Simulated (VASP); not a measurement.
# NbCd3 (Pm-3m) in VASP: notebook

The runs below take NbCd3 through single point, with LDA.

Program: VASP 6.6.1. These are calculated values, not measurements. Logs are shortened: lines on timing, memory, paths and dates and some standing lists are left out, and cuts for length are marked.

### 1 The cell of the first run

The structure is cubic, space group Pm-3m (No. 221). The conventional cell has a = 4.243 Å, b = 4.243 Å, c = 4.243 Å, α = 90.00°, β = 90.00°, γ = 90.00°. Within 4.0 Å of Nb (site symmetry m-3m) lie 12 Cd at 3.00 Å. Cd (site symmetry 4/mmm) has 4 Nb at 3.00 Å and 8 Cd at 3.00 Å within 4.0 Å.

### 2 Single point, LDA (19.10 Å³/atom)

The input, INCAR:

```
SYSTEM = NbCd3
PREC = Accurate
ENCUT = 520
EDIFF = 1E-6
ISMEAR = -1
SIGMA = 0.08
LREAL = .FALSE.
LASPH = .TRUE.
NELM = 80
ALGO = Normal
ISIF = 2
LWAVE = .FALSE.
LCHARG = .TRUE.
GGA = CA
LELF = .TRUE.
LVHAR = .TRUE.
NBANDS = 32
```

The input, KPOINTS:

```
regular mesh
0
G
  9 9 9
  0 0 0
```

The input, POSCAR:

```
NbCd3
1.0
    4.2429147208      0.0000000000      0.0000000000
    0.0000000000      4.2429147208      0.0000000000
    0.0000000000      0.0000000000      4.2429147208
Nb Cd
1 3
Direct
    0.0000000000      0.0000000000      0.0000000000
    0.0000000000      0.5000000000      0.5000000000
    0.5000000000      0.0000000000      0.5000000000
    0.5000000000      0.5000000000      0.0000000000
```

Potentials or basis: VASP PAW LDA potentials, release 64 (Nb_sv, Cd).

The run is started by

```
$ cat potpaw_LDA.64/Nb_sv/POTCAR potpaw_LDA.64/Cd/POTCAR > POTCAR
$ mpirun -np 1 vasp_std > vasp.out
```

OUTCAR:

```text
SYSTEM = NbCd3
   PREC = Accurate
   ENCUT = 520
   EDIFF = 1E-6
   ISMEAR = -1
   LREAL = .FALSE.
   LASPH = .TRUE.
   NELM = 80
   ISIF = 2
   GGA = CA

 ion  position               nearest neighbor table
   1  0.000  0.000  0.000-   2 3.00   3 3.00   4 3.00   2 3.00   3 3.00   2 3.00   4 3.00   2 3.00
                             3 3.00   4 3.00   3 3.00   4 3.00
   2  0.000  0.500  0.500-   1 3.00   3 3.00   4 3.00   1 3.00   4 3.00   1 3.00   3 3.00   1 3.00
                             3 3.00   4 3.00   4 3.00   3 3.00
   3  0.500  0.000  0.500-   1 3.00   2 3.00   4 3.00   1 3.00   4 3.00   2 3.00   4 3.00   4 3.00
                             1 3.00   2 3.00   1 3.00   2 3.00
   4  0.500  0.500  0.000-   1 3.00   2 3.00   3 3.00   2 3.00   3 3.00   1 3.00   3 3.00   3 3.00
                             1 3.00   2 3.00   2 3.00   1 3.00

  LATTYP: Found a simple cubic cell.
 ALAT       =     4.2429147208

  Lattice vectors:

 A1 = (   4.2429147208,   0.0000000000,   0.0000000000)
 A2 = (   0.0000000000,   4.2429147208,   0.0000000000)
 A3 = (   0.0000000000,   0.0000000000,   4.2429147208)

Analysis of symmetry for initial positions (statically):
=====================================================================
 Subroutine PRICEL returns:
 Original cell was already a primitive cell.

 Routine SETGRP: Setting up the symmetry group for a
 simple cubic supercell.

 Subroutine GETGRP returns: Found 48 space group operations
 (whereof 48 operations were pure point group operations)
 out of a pool of 48 trial point group operations.

The static configuration has the point symmetry O_h .

Analysis of symmetry for dynamics (positions and initial velocities):
=====================================================================
 Subroutine PRICEL returns:
 Original cell was already a primitive cell.

 Routine SETGRP: Setting up the symmetry group for a
 simple cubic supercell.

 Subroutine GETGRP returns: Found 48 space group operations
 (whereof 48 operations were pure point group operations)
 out of a pool of 48 trial point group operations.

The dynamic configuration has the point symmetry O_h .

 Subroutine INISYM returns: Found 48 space group operations
 (whereof 48 operations are pure point group operations),
 and found     1 'primitive' translations

----------------------------------------------------------------------------------------
[... 90 lines left out ...]
   ICHARG =      2    charge: 1-file 2-atom 10-const
   ISPIN  =      1    spin polarized calculation?
   LNONCOLLINEAR =      F non collinear calculations
   LSORBIT =      F    spin-orbit coupling
   LASPH  =      T    aspherical Exc in radial PAW
   ENCUT  =  520.0 eV  38.22 Ry    6.18 a.u.   7.89  7.89  7.89*2*pi/ulx,y,z
   NELM   =     80;   NELMIN=  2; NELMDL= -5     # of ELM steps
   EDIFF  = 0.1E-05   stopping-criterion for ELM
   LREAL  =      F    real-space projection
   EDIFFG = 0.1E-04   stopping-criterion for IOM
   NSW    =      0    number of steps for IOM
   IBRION =     -1    ionic relax: 0-MD 1-quasi-New 2-CG
   NFREE  =      0    steps in history (QN), initial steepest desc. (CG)
   ISIF   =      2    stress and relaxation
   ISYM   =      2    0-nonsym 1-usesym 2-fastsym
   POTIM  = 0.5000    time-step for ionic-motion
   TEBEG  =    0.0;   TEEND  =   0.0 temperature during run
   PSTRESS=    0.0 pullay stress
   NELECT =      49.0000    total number of electrons
   NUPDOWN=      -1.0000    fix difference up-down
   EMIN   =  10.00;   EMAX   =-10.00  energy-range for DOS
   EFERMI =   0.00;   METHOD = LEGACY
   ISMEAR =    -1;   SIGMA  =   0.08  broadening in eV -4-tet -1-fermi 0-gaus
   EFERMI_NEDOS =   21; number of points for ismear=-14 and -15
   IALGO  =     38    algorithm
   IMIX   =      4    mixing-type and parameters
     AMIX     =   0.40;   BMIX     =  1.00
     AMIX_MAG =   1.60;   BMIX_MAG =  1.00
  volume/ion in A,a.u.               =      19.10       128.86
  Fermi-wavevector in a.u.,A,eV,Ry     =   1.411917  2.668137 27.123352  1.993510
  Thomas-Fermi vector in A             =   2.533719
   LORBIT       =      0    0 simple, 1 ext, 2 COOP (PROOUT), +10 PAW based schemes
   GGA     = CA    functional components
   LHFCALC =     F    Hartree Fock is set to
   AEXX    =    0.0000 exact exchange contribution
   IVDW    =     0    specifies the selected vdW correction
   LEPSILON=     F    determine dielectric tensor
   LRPA    =     F    only Hartree local field effects (RPA)
 non-spin polarized calculation
  energy-cutoff  :      520.00
  volume of cell :       76.38
 maximum number of plane-waves:      2103
 NGX is ok and might be reduce to    32

 number of electron      49.0000021 magnetization

 Free energy of the ion-electron system (eV)
  ---------------------------------------------------
  ext. energy  EPLUGINS =         0.00000000
  ---------------------------------------------------
  free energy    TOTEN  =       -15.47605269 eV

  energy without entropy =      -15.44183447  energy(sigma->0) =      -15.45894358

 E-fermi :   4.8678     XC(G=0): -12.1520

 val. band max:        4.8234599500   @ k =   0.4444   0.3333   0.0000
 cond. band min:       4.8679917776   @ k =   0.1111   0.0000   0.0000
 fundamental gap:      0.0445318275
 Fermi energy:         4.8677593644

 k-point     1 :       0.0000    0.0000    0.0000
  band No.  band energies     occupation
      1     -49.7529      2.00000
      2     -25.9693      2.00000
      3     -25.9693      2.00000
      4     -25.9693      2.00000
      5      -4.7306      2.00000
      6      -4.5105      2.00000
[... 829 lines left out ...]
     31      11.3841      0.00000
     32      12.2220      0.00000

 [... further k-points ...]
[... 5 lines left out ...]
  --------------------------------------------------------------------------------------
  -------------------------------------------------------------------------------------
  Total       -1.8438341     -1.8438341     -1.8438341      0.0000000      0.0000000     -0.0000000
  in kB      -38.6758192    -38.6758192    -38.6758192      0.0000000      0.0000000     -0.0000000
  external PRESSURE =     -38.6758192 kB  Pullay stress =       0.0000000 kB

 VOLUME and BASIS-vectors are now :
 -----------------------------------------------------------------------------
  energy-cutoff  :      520.00
  volume of cell :       76.38
      direct lattice vectors                 reciprocal lattice vectors
     4.242914721  0.000000000  0.000000000     0.235687037  0.000000000  0.000000000
     0.000000000  4.242914721  0.000000000     0.000000000  0.235687037  0.000000000
     0.000000000  0.000000000  4.242914721     0.000000000  0.000000000  0.235687037

 POSITION                                       TOTAL-FORCE (eV/Angst)
 -----------------------------------------------------------------------------------
      0.00000      0.00000      0.00000         0.000000      0.000000      0.000000
      0.00000      2.12146      2.12146         0.000000      0.000000      0.000000
      2.12146      0.00000      2.12146         0.000000      0.000000      0.000000
      2.12146      2.12146      0.00000         0.000000      0.000000      0.000000
 -----------------------------------------------------------------------------------
    total drift:                                0.000000     -0.000000     -0.000000

  FREE ENERGIE OF THE ION-ELECTRON SYSTEM (eV)
  ---------------------------------------------------
  free  energy   TOTEN  =       -15.4760526918 eV

  energy  without entropy=      -15.4418344694  energy(sigma->0) =      -15.45894358
```

OSZICAR:

```text
N       E                     dE             d eps       ncg     rms          rms(c)
DAV:   1     0.477385885729E+03    0.47739E+03   -0.26013E+04  2240   0.158E+03
DAV:   2     0.381571003364E+01   -0.47357E+03   -0.45763E+03  2472   0.507E+02
DAV:   3    -0.154598871625E+02   -0.19276E+02   -0.18737E+02  3208   0.101E+02
DAV:   4    -0.163437706411E+02   -0.88388E+00   -0.88049E+00  3336   0.176E+01
DAV:   5    -0.163558548190E+02   -0.12084E-01   -0.12079E-01  3056   0.185E+00    0.961E+00
DAV:   6    -0.155997711412E+02    0.75608E+00   -0.18982E+00  3000   0.120E+01    0.591E+00
DAV:   7    -0.155040276866E+02    0.95743E-01   -0.23910E-01  2880   0.359E+00    0.391E+00
DAV:   8    -0.154786187204E+02    0.25409E-01   -0.74676E-02  3032   0.214E+00    0.848E-01
DAV:   9    -0.154761186085E+02    0.25001E-02   -0.64984E-03  3136   0.674E-01    0.181E-01
DAV:  10    -0.154760584570E+02    0.60152E-04   -0.74333E-04  2888   0.215E-01    0.608E-02
DAV:  11    -0.154760526855E+02    0.57715E-05   -0.44019E-05  3304   0.608E-02    0.204E-02
DAV:  12    -0.154760526918E+02   -0.62691E-08   -0.30440E-06  2400   0.136E-02
   1 F= -.15476053E+02 E0= -.15458944E+02  d E =-.342182E-01
```

stdout:

```text
POSCAR found type information on POSCAR NbCd
 POSCAR found :  2 types and       4 ions
 scaLAPACK will be used
 LDA part: xc-table for (Slater(with rela. corr.)+CA(PZ))
 , standard interpolation
 POSCAR, INCAR and KPOINTS ok, starting setup
 FFT: planning ... GRIDC
 FFT: planning ... GRID_SOFT
 FFT: planning ... GRID
 WAVECAR not read
 entering main loop
```

Wall time 66 s (1 thread of AMD EPYC 7R43 (Zen 3), shared host); peak memory 0.17 GiB.

Results:

```yaml
Free_energy: -15.4761 eV
Pressure: -3.9 GPa
Band_gap_on_the_k_mesh: zero (an odd number of electrons rules out a gap without spin polarisation)
```

Caveat: the cell stands under tension.

### 3 Single point, LDA (19.84 Å³/atom)

This run uses another cell than the first one, of 19.84 Å³/atom.

The input, INCAR:

```
PREC = Accurate
ENCUT = 520
EDIFF = 1E-6
ISMEAR = -1
SIGMA = 0.08
LREAL = F
LASPH = T
NELM = 60
ALGO = Normal
ISIF = 2
LWAVE = F
LCHARG = F
NBANDS = 32
```

The input, KPOINTS:

```
regular mesh
0
Gamma
  9 9 9
```

The input, POSCAR:

```
NbCd3
1.0
    4.2976680465      0.0000000000      0.0000000000
    0.0000000000      4.2976680465      0.0000000000
    0.0000000000      0.0000000000      4.2976680465
Nb Cd
1 3
Direct
    0.0000000000      0.0000000000      0.0000000000
    0.0000000000      0.5000000000      0.5000000000
    0.5000000000      0.0000000000      0.5000000000
    0.5000000000      0.5000000000      0.0000000000
```

Potentials or basis: VASP PAW LDA potentials, release 64 (Nb_sv, Cd).

The run is started by

```
$ cat potpaw_LDA.64/Nb_sv/POTCAR potpaw_LDA.64/Cd/POTCAR > POTCAR
$ mpirun -np 1 vasp_std > vasp.out
```

OUTCAR:

```text
PREC = Accurate
   ENCUT = 520
   EDIFF = 1E-6
   ISMEAR = -1
   LREAL = F
   LASPH = T
   NELM = 60
   ISIF = 2

 ion  position               nearest neighbor table
   1  0.000  0.000  0.000-   2 3.04   3 3.04   4 3.04   2 3.04   3 3.04   2 3.04   4 3.04   2 3.04
                             3 3.04   4 3.04   3 3.04   4 3.04
   2  0.000  0.500  0.500-   1 3.04   3 3.04   4 3.04   1 3.04   4 3.04   1 3.04   3 3.04   1 3.04
                             3 3.04   4 3.04   4 3.04   3 3.04
   3  0.500  0.000  0.500-   1 3.04   2 3.04   4 3.04   1 3.04   4 3.04   2 3.04   4 3.04   4 3.04
                             1 3.04   2 3.04   1 3.04   2 3.04
   4  0.500  0.500  0.000-   1 3.04   2 3.04   3 3.04   2 3.04   3 3.04   1 3.04   3 3.04   3 3.04
                             1 3.04   2 3.04   2 3.04   1 3.04

  LATTYP: Found a simple cubic cell.
 ALAT       =     4.2976680465

  Lattice vectors:

 A1 = (   4.2976680465,   0.0000000000,   0.0000000000)
 A2 = (   0.0000000000,   4.2976680465,   0.0000000000)
 A3 = (   0.0000000000,   0.0000000000,   4.2976680465)

Analysis of symmetry for initial positions (statically):
=====================================================================
 Subroutine PRICEL returns:
 Original cell was already a primitive cell.

 Routine SETGRP: Setting up the symmetry group for a
 simple cubic supercell.

 Subroutine GETGRP returns: Found 48 space group operations
 (whereof 48 operations were pure point group operations)
 out of a pool of 48 trial point group operations.

The static configuration has the point symmetry O_h .

Analysis of symmetry for dynamics (positions and initial velocities):
=====================================================================
 Subroutine PRICEL returns:
 Original cell was already a primitive cell.

 Routine SETGRP: Setting up the symmetry group for a
 simple cubic supercell.

 Subroutine GETGRP returns: Found 48 space group operations
 (whereof 48 operations were pure point group operations)
 out of a pool of 48 trial point group operations.

[... 125 lines left out ...]
  volume/ion in A,a.u.               =      19.84       133.92
  Fermi-wavevector in a.u.,A,eV,Ry     =   1.393929  2.634144 26.436638  1.943038
  Thomas-Fermi vector in A             =   2.517528
   LORBIT       =      0    0 simple, 1 ext, 2 COOP (PROOUT), +10 PAW based schemes
   GGA     = CA    functional components
   LHFCALC =     F    Hartree Fock is set to
   AEXX    =    0.0000 exact exchange contribution
   IVDW    =     0    specifies the selected vdW correction
   LEPSILON=     F    determine dielectric tensor
   LRPA    =     F    only Hartree local field effects (RPA)
 non-spin polarized calculation
  energy-cutoff  :      520.00
  volume of cell :       79.38
 maximum number of plane-waves:      2173
 NGX is ok and might be reduce to    32

 number of electron      48.9999974 magnetization

 Free energy of the ion-electron system (eV)
  ---------------------------------------------------
  ext. energy  EPLUGINS =         0.00000000
  ---------------------------------------------------
  free energy    TOTEN  =       -15.37010080 eV

  energy without entropy =      -15.33328801  energy(sigma->0) =      -15.35169441

 E-fermi :   4.5267     XC(G=0): -11.9447

 val. band max:        4.4836774657   @ k =   0.4444   0.3333   0.0000
 cond. band min:       4.5451388389   @ k =   0.1111   0.0000   0.0000
 fundamental gap:      0.0614613732
 Fermi energy:         4.5267244692

 k-point     1 :       0.0000    0.0000    0.0000
  band No.  band energies     occupation
      1     -50.1674      2.00000
      2     -26.3708      2.00000
      3     -26.3708      2.00000
      4     -26.3708      2.00000
      5      -4.8970      2.00000
      6      -4.7024      2.00000
[... 829 lines left out ...]
     31      10.8312      0.00000
     32      11.6116      0.00000

 [... further k-points ...]

------------------------ aborting loop because EDIFF is reached ----------------------------------------

  FORCE on cell =-STRESS in cart. coord.  units (eV):
  Direction    XX          YY          ZZ          XY          YZ          ZX
  --------------------------------------------------------------------------------------
  -------------------------------------------------------------------------------------
  Total       -3.6894199     -3.6894199     -3.6894199     -0.0000000     -0.0000000      0.0000000
  in kB      -74.4680642    -74.4680642    -74.4680642     -0.0000000     -0.0000000      0.0000000
  external PRESSURE =     -74.4680642 kB  Pullay stress =       0.0000000 kB

 VOLUME and BASIS-vectors are now :
 -----------------------------------------------------------------------------
  energy-cutoff  :      520.00
  volume of cell :       79.38
      direct lattice vectors                 reciprocal lattice vectors
     4.297668047  0.000000000  0.000000000     0.232684328  0.000000000  0.000000000
     0.000000000  4.297668047  0.000000000     0.000000000  0.232684328  0.000000000
     0.000000000  0.000000000  4.297668047     0.000000000  0.000000000  0.232684328

 POSITION                                       TOTAL-FORCE (eV/Angst)
 -----------------------------------------------------------------------------------
      0.00000      0.00000      0.00000         0.000000      0.000000      0.000000
      0.00000      2.14883      2.14883         0.000000      0.000000      0.000000
      2.14883      0.00000      2.14883         0.000000      0.000000      0.000000
      2.14883      2.14883      0.00000         0.000000      0.000000      0.000000
 -----------------------------------------------------------------------------------
    total drift:                                0.000000     -0.000000     -0.000000

  FREE ENERGIE OF THE ION-ELECTRON SYSTEM (eV)
  ---------------------------------------------------
  free  energy   TOTEN  =       -15.3701008009 eV

  energy  without entropy=      -15.3332880095  energy(sigma->0) =      -15.35169441
```

OSZICAR:

```text
N       E                     dE             d eps       ncg     rms          rms(c)
DAV:   1     0.474476245959E+03    0.47448E+03   -0.25660E+04  2240   0.156E+03
DAV:   2     0.331555627128E+01   -0.47116E+03   -0.45494E+03  2512   0.502E+02
DAV:   3    -0.154557382686E+02   -0.18771E+02   -0.18289E+02  3296   0.987E+01
DAV:   4    -0.162334774839E+02   -0.77774E+00   -0.77383E+00  3248   0.159E+01
DAV:   5    -0.162511037565E+02   -0.17626E-01   -0.17620E-01  3232   0.228E+00    0.887E+00
DAV:   6    -0.154989393791E+02    0.75216E+00   -0.20536E+00  2984   0.118E+01    0.534E+00
DAV:   7    -0.154050385241E+02    0.93901E-01   -0.26437E-01  3168   0.374E+00    0.390E+00
DAV:   8    -0.153729416470E+02    0.32097E-01   -0.87178E-02  2952   0.208E+00    0.104E+00
DAV:   9    -0.153701691849E+02    0.27725E-02   -0.68965E-03  3008   0.695E-01    0.183E-01
DAV:  10    -0.153701193031E+02    0.49882E-04   -0.96338E-04  2984   0.243E-01    0.719E-02
DAV:  11    -0.153701008978E+02    0.18405E-04   -0.67592E-05  3256   0.731E-02    0.249E-02
DAV:  12    -0.153701008009E+02    0.96977E-07   -0.49710E-06  2608   0.144E-02
   1 F= -.15370101E+02 E0= -.15351694E+02  d E =-.368128E-01
```

stdout:

```text
POSCAR found type information on POSCAR NbCd
 POSCAR found :  2 types and       4 ions
 scaLAPACK will be used
 LDA part: xc-table for (Slater(with rela. corr.)+CA(PZ))
 , standard interpolation
 POSCAR, INCAR and KPOINTS ok, starting setup
 FFT: planning ... GRIDC
 FFT: planning ... GRID_SOFT
 FFT: planning ... GRID
 WAVECAR not read
 entering main loop
```

It took 65 s on 1 thread of AMD EPYC 7R43 (Zen 3), shared host; peak memory 0.17 GiB.

Results:

- Free energy: -15.3701 eV
- Pressure: -7.4 GPa
- Band gap on the k mesh: zero (an odd number of electrons rules out a gap without spin polarisation)

Caveat: the cell stands under tension.

The gap in the log of VASP goes by the Fermi energy; the results here count the filled bands.